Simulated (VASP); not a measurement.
# ZrW2 in VASP: single point with PBE

Aim: the single point of ZrW2 with PBE.

Everything below comes from runs of VASP 6.6.1. Logs are shortened: lines on timing, memory, paths and dates and some standing lists are left out, and cuts for length are marked.

### 1 The cell of the first run

The cell holds a slab with vacuum, 6 atoms: a = 5.303 Å, b = 5.326 Å, c = 12.609 Å, α = 90.00°, β = 90.00°, γ = 59.80°.

### 2 Single point, PBE

The input, INCAR:

```
SYSTEM = ZrW2
PREC = Accurate
ENCUT = 400
EDIFF = 1E-6
ISMEAR = -1
SIGMA = 0.05
LREAL = .FALSE.
LASPH = .TRUE.
NELM = 120
ALGO = Normal
ISIF = 2
LWAVE = .FALSE.
LCHARG = .TRUE.
GGA = PE
LELF = .TRUE.
LVHAR = .TRUE.
NBANDS = 49
GGA_COMPAT = .FALSE.
NELMDL = -8
```

The input, KPOINTS:

```
Automatic mesh
0
G
  3 3 2
  0 0 0
```

The input, POSCAR:

```
ZrW2
1.0
    5.3033560000      0.0000000000      0.0000000000
    2.6791360000      4.6027740000      0.0000000000
    0.0000000000      0.0000000000     12.6086330000
Zr W
2 4
Direct
    0.1867606785      0.1986269584      0.2003761232
    0.5793990387      0.4902332811      0.2786645467
    0.6821322514      0.6699483833      0.0470705270
    0.6730038142      0.2044219421      0.0524938746
    0.1531322947      0.6939341362      0.0575979965
    0.8844442404      0.8475199956      0.2424089114
```

Potentials or basis: VASP PAW PBE potentials, release 64 (Zr_sv, W_sv).

Run with:

```
cat potpaw_PBE.64/Zr_sv/POTCAR potpaw_PBE.64/W_sv/POTCAR > POTCAR
mpirun -np 1 vasp_std > vasp.out
```

OUTCAR:

```text
SYSTEM = ZrW2
   PREC = Accurate
   ENCUT = 400
   EDIFF = 1E-6
   ISMEAR = -1
   LREAL = .FALSE.
   LASPH = .TRUE.
   NELM = 120
   ISIF = 2
   GGA = PE
   NELMDL = -8

 ion  position               nearest neighbor table
   1  0.187  0.199  0.200-   2 2.95   6 3.04   6 3.06   5 3.12   4 3.19   3 3.23   6 3.24   4 3.29
                             2 3.31   5 3.31   3 3.34   2 3.41
   2  0.579  0.490  0.279-   1 2.95   6 3.00   6 3.09   4 3.15   3 3.20   6 3.22   1 3.31   5 3.40
                             1 3.41
   3  0.682  0.670  0.047-   4 2.50   5 2.57   5 2.75   4 2.82   6 3.02   2 3.20   1 3.23   1 3.34

   4  0.673  0.204  0.052-   3 2.50   5 2.63   5 2.68   3 2.82   6 2.91   2 3.15   1 3.19   1 3.29

   5  0.153  0.694  0.058-   3 2.57   4 2.63   6 2.64   4 2.68   3 2.75   1 3.12   1 3.31   2 3.40

   6  0.884  0.848  0.242-   5 2.64   4 2.91   2 3.00   3 3.02   1 3.04   1 3.06   2 3.09   2 3.22
                             1 3.24

  LATTYP: Found a simple monoclinic cell.
 ALAT       =     5.2983071923
 B/A-ratio  =     2.3797474443
 C/A-ratio  =     1.0009529096
 COS(beta)  =    -0.4952940448

  Lattice vectors:

 A1 = (   2.6242200000,  -4.6027740000,   0.0000000000)
 A2 = (   0.0000000000,   0.0000000000,  12.6086330000)
 A3 = (  -5.3033560000,   0.0000000000,   0.0000000000)

Analysis of symmetry for initial positions (statically):
=====================================================================
 Subroutine PRICEL returns:
 Original cell was already a primitive cell.

 Routine SETGRP: Setting up the symmetry group for a
 simple monoclinic supercell.

 Subroutine GETGRP returns: Found  1 space group operations
 (whereof  1 operations were pure point group operations)
 out of a pool of  4 trial point group operations.

The static configuration has the point symmetry C_1 .

Analysis of symmetry for dynamics (positions and initial velocities):
=====================================================================
 Subroutine PRICEL returns:
 Original cell was already a primitive cell.

 Routine SETGRP: Setting up the symmetry group for a
 simple monoclinic supercell.

 Subroutine GETGRP returns: Found  1 space group operations
 (whereof  1 operations were pure point group operations)
 out of a pool of  4 trial point group operations.

The dynamic configuration has the point symmetry C_1 .

 Subroutine INISYM returns: Found  1 space group operations
 (whereof  1 operations are pure point group operations),
 and found     1 'primitive' translations

----------------------------------------------------------------------------------------

                                     Primitive cell

  volume of cell :     307.7786

  direct lattice vectors                    reciprocal lattice vectors
     5.303356000  0.000000000  0.000000000     0.188559848 -0.109755003  0.000000000
     2.679136000  4.602774000  0.000000000     0.000000000  0.217260287  0.000000000
     0.000000000  0.000000000 12.608633000     0.000000000  0.000000000  0.079310739

  length of vectors
     5.303356000  5.325720440 12.608633000     0.218176481  0.217260287  0.079310739

  position of ions in fractional coordinates (direct lattice)
     0.186760679  0.198626958  0.200376123
     0.579399039  0.490233281  0.278664547
     0.682132251  0.669948383  0.047070527
     0.673003814  0.204421942  0.052493875
     0.153132295  0.693934136  0.057597997
     0.884444240  0.847519996  0.242408911

  ion indices of the primitive-cell ions
   primitive index   ion index
                 1           1
                 2           2
                 3           3
                 4           4
                 5           5
                 6           6

----------------------------------------------------------------------------------------

 KPOINTS: Automatic mesh

Automatic generation of k-mesh.
 Grid dimensions read from file:
 generate k-points for:    3    3    2

 Generating k-lattice:

  Cartesian coordinates                     Fractional coordinates (reciprocal lattice)
     0.062853283 -0.036585001  0.000000000     0.333333333  0.000000000  0.000000000
     0.000000000  0.072420096  0.000000000     0.000000000  0.333333333  0.000000000
     0.000000000  0.000000000  0.039655369     0.000000000  0.000000000  0.500000000

  Length of vectors
     0.072725494  0.072420096  0.039655369

  Shift w.r.t. Gamma in fractional coordinates (k-lattice)
     0.000000000  0.000000000  0.000000000

 Subroutine IBZKPT returns following result:
 ===========================================

 Found     10 irreducible k-points:

 Following reciprocal coordinates:
            Coordinates               Weight
  0.000000  0.000000  0.000000      1.000000
  0.333333  0.000000  0.000000      2.000000
  0.000000  0.333333  0.000000      2.000000
  0.333333  0.333333  0.000000      2.000000
 -0.333333  0.333333  0.000000      2.000000
  0.000000  0.000000  0.500000      1.000000
  0.333333  0.000000  0.500000      2.000000
  0.000000  0.333333  0.500000      2.000000
  0.333333  0.333333  0.500000      2.000000
 -0.333333  0.333333  0.500000      2.000000
   k-points           NKPTS =     10   k-points in BZ     NKDIM =     10   number of bands    NBANDS=     49
   number of dos      NEDOS =    301   number of ions     NIONS =      6
   total plane-waves  NPLWV = 108864
   dimension x,y,z NGX =    36 NGY =   36 NGZ =   84
   dimension x,y,z NGXF=    72 NGYF=   72 NGZF=  168
   ions per type =               2   4
   NGX,Y,Z   is equivalent  to a cutoff of  11.29, 11.24, 11.08 a.u.
   NGXF,Y,Z  is equivalent  to a cutoff of  22.57, 22.48, 22.15 a.u.
 SYSTEM =  ZrW2
   PREC   = accura    normal or accurate (medium, high low for compatibility)
   ISTART =      0    job   : 0-new  1-cont  2-samecut
   ICHARG =      2    charge: 1-file 2-atom 10-const
   ISPIN  =      1    spin polarized calculation?
   LNONCOLLINEAR =      F non collinear calculations
   LSORBIT =      F    spin-orbit coupling
   LASPH  =      T    aspherical Exc in radial PAW
   ENCUT  =  400.0 eV  29.40 Ry    5.42 a.u.   8.65  8.68 20.56*2*pi/ulx,y,z
   NELM   =    120;   NELMIN=  2; NELMDL= -8     # of ELM steps
   EDIFF  = 0.1E-05   stopping-criterion for ELM
   LREAL  =      F    real-space projection
   EDIFFG = 0.1E-04   stopping-criterion for IOM
   NSW    =      0    number of steps for IOM
   IBRION =     -1    ionic relax: 0-MD 1-quasi-New 2-CG
   NFREE  =      0    steps in history (QN), initial steepest desc. (CG)
   ISIF   =      2    stress and relaxation
   ISYM   =      2    0-nonsym 1-usesym 2-fastsym
   POTIM  = 0.5000    time-step for ionic-motion
   TEBEG  =    0.0;   TEEND  =   0.0 temperature during run
   PSTRESS=    0.0 pullay stress
   NELECT =      80.0000    total number of electrons
   NUPDOWN=      -1.0000    fix difference up-down
   EMIN   =  10.00;   EMAX   =-10.00  energy-range for DOS
   EFERMI =   0.00;   METHOD = LEGACY
   ISMEAR =    -1;   SIGMA  =   0.05  broadening in eV -4-tet -1-fermi 0-gaus
   EFERMI_NEDOS =   21; number of points for ismear=-14 and -15
   IALGO  =     38    algorithm
   IMIX   =      4    mixing-type and parameters
     AMIX     =   0.40;   BMIX     =  1.00
     AMIX_MAG =   1.60;   BMIX_MAG =  1.00
  volume/ion in A,a.u.               =      51.30       346.17
  Fermi-wavevector in a.u.,A,eV,Ry     =   1.044781  1.974350 14.851681  1.091568
  Thomas-Fermi vector in A             =   2.179549
   LORBIT       =      0    0 simple, 1 ext, 2 COOP (PROOUT), +10 PAW based schemes
   GGA     = PE    functional components
   LHFCALC =     F    Hartree Fock is set to
   AEXX    =    0.0000 exact exchange contribution
   IVDW    =     0    specifies the selected vdW correction
   LEPSILON=     F    determine dielectric tensor
   LRPA    =     F    only Hartree local field effects (RPA)
 non-spin polarized calculation
  energy-cutoff  :      400.00
  volume of cell :      307.78
 maximum number of plane-waves:      5607
 NGX is ok and might be reduce to    36
   NGX = 17   NGY = 17   NGZ = 41

 number of electron      79.9999997 magnetization

 Free energy of the ion-electron system (eV)
  ---------------------------------------------------
  ext. energy  EPLUGINS =         0.00000000
  ---------------------------------------------------
  free energy    TOTEN  =       -59.25840000 eV

  energy without entropy =      -59.17506871  energy(sigma->0) =      -59.21673436

 E-fermi :   1.0162     XC(G=0):  -6.1885

 val. band max:        0.9933421797   @ k =   0.3333   0.0000   0.5000
 cond. band min:       1.0527599760   @ k =  -0.3333   0.3333   0.5000
 fundamental gap:      0.0594177963
 Fermi energy:         1.0162499427

 k-point     1 :       0.0000    0.0000    0.0000
  band No.  band energies     occupation
      1     -72.8262      2.00000
      2     -72.7274      2.00000
      3     -72.6857      2.00000
      4     -72.6634      2.00000
      5     -48.0713      2.00000
      6     -47.9196      2.00000
[... 41 lines left out ...]
     48       3.3499      0.00000
     49       3.4555      0.00000

 k-point     2 :       0.3333    0.0000    0.0000
  band No.  band energies     occupation
      1     -72.8049      2.00000
      2     -72.7321      2.00000
      3     -72.6910      2.00000
      4     -72.6751      2.00000
      5     -48.0639      2.00000
      6     -47.9274      2.00000
[... 41 lines left out ...]
     48       2.7529      0.00000
     49       3.3667      0.00000

 k-point     3 :       0.0000    0.3333    0.0000
  band No.  band energies     occupation
      1     -72.8003      2.00000
      2     -72.7362      2.00000
      3     -72.7055      2.00000
      4     -72.6610      2.00000
      5     -48.0678      2.00000
      6     -47.9236      2.00000
[... 353 lines left out ...]
     48       2.8860      0.00000
     49       3.1601      0.00000

 k-point    10 :      -0.3333    0.3333    0.5000
  band No.  band energies     occupation
      1     -72.7773      2.00000
      2     -72.7521      2.00000
      3     -72.7112      2.00000
      4     -72.6626      2.00000
      5     -48.0632      2.00000
      6     -47.9284      2.00000
[... 41 lines left out ...]
     48       2.7344      0.00000
     49       3.1299      0.00000

------------------------ aborting loop because EDIFF is reached ----------------------------------------

  FORCE on cell =-STRESS in cart. coord.  units (eV):
  Direction    XX          YY          ZZ          XY          YZ          ZX
  --------------------------------------------------------------------------------------
  -------------------------------------------------------------------------------------
  Total      -10.1329778    -11.7715622    -10.1973749     -0.7532831      0.4602487     -1.3009520
  in kB      -52.7483935    -61.2782353    -53.0836200     -3.9213029      2.3958778     -6.7722568
  external PRESSURE =     -55.7034163 kB  Pullay stress =       0.0000000 kB

 VOLUME and BASIS-vectors are now :
 -----------------------------------------------------------------------------
  energy-cutoff  :      400.00
  volume of cell :      307.78
      direct lattice vectors                 reciprocal lattice vectors
     5.303356000  0.000000000  0.000000000     0.188559848 -0.109755003  0.000000000
     2.679136000  4.602774000  0.000000000     0.000000000  0.217260287  0.000000000
     0.000000000  0.000000000 12.608633000     0.000000000  0.000000000  0.079310739

 POSITION                                       TOTAL-FORCE (eV/Angst)
 -----------------------------------------------------------------------------------
      1.52261      0.91423      2.52647         0.268208     -0.449006     -1.773864
      4.38616      2.25643      3.51358        -0.641233      0.513149     -1.283529
      5.41247      3.08362      0.59350        -0.185246      0.310689      1.642925
      4.11685      0.94091      0.66188        -0.195026     -0.130952      1.139913
      2.67126      3.19402      0.72623         0.767711     -0.188691      1.549410
      6.96114      3.90094      3.05644        -0.014413     -0.055189     -1.274855
 -----------------------------------------------------------------------------------
    total drift:                               -0.000318      0.000006     -0.001335

  FREE ENERGIE OF THE ION-ELECTRON SYSTEM (eV)
  ---------------------------------------------------
  free  energy   TOTEN  =       -59.2584000008 eV

  energy  without entropy=      -59.1750687143  energy(sigma->0) =      -59.21673436
```

Run time: 6.3 min. Hardware: 1 thread of Intel Xeon 8259CL, shared host; peak memory 0.35 GiB.

Results:

- Free energy: -59.2584 eV
- Largest force: 1.849 eV/Å
- Band gap on the k mesh: zero (bands 40 and 41 overlap by 0.27 eV)

Forces in eV/Å, atoms in the order of the input:
```
Zr   0.268 -0.449 -1.774
Zr  -0.641  0.513 -1.284
W   -0.185  0.311  1.643
W   -0.195 -0.131  1.140
W    0.768 -0.189  1.549
W   -0.014 -0.055 -1.275
```

Caveat: the k points lie up to 0.46 Å⁻¹ apart; there is no dipole correction, which matters where the two faces differ; spin-orbit coupling is left out, which moves the levels of the heavy elements.

The gap in the log of VASP goes by the Fermi energy; the results here count the filled bands.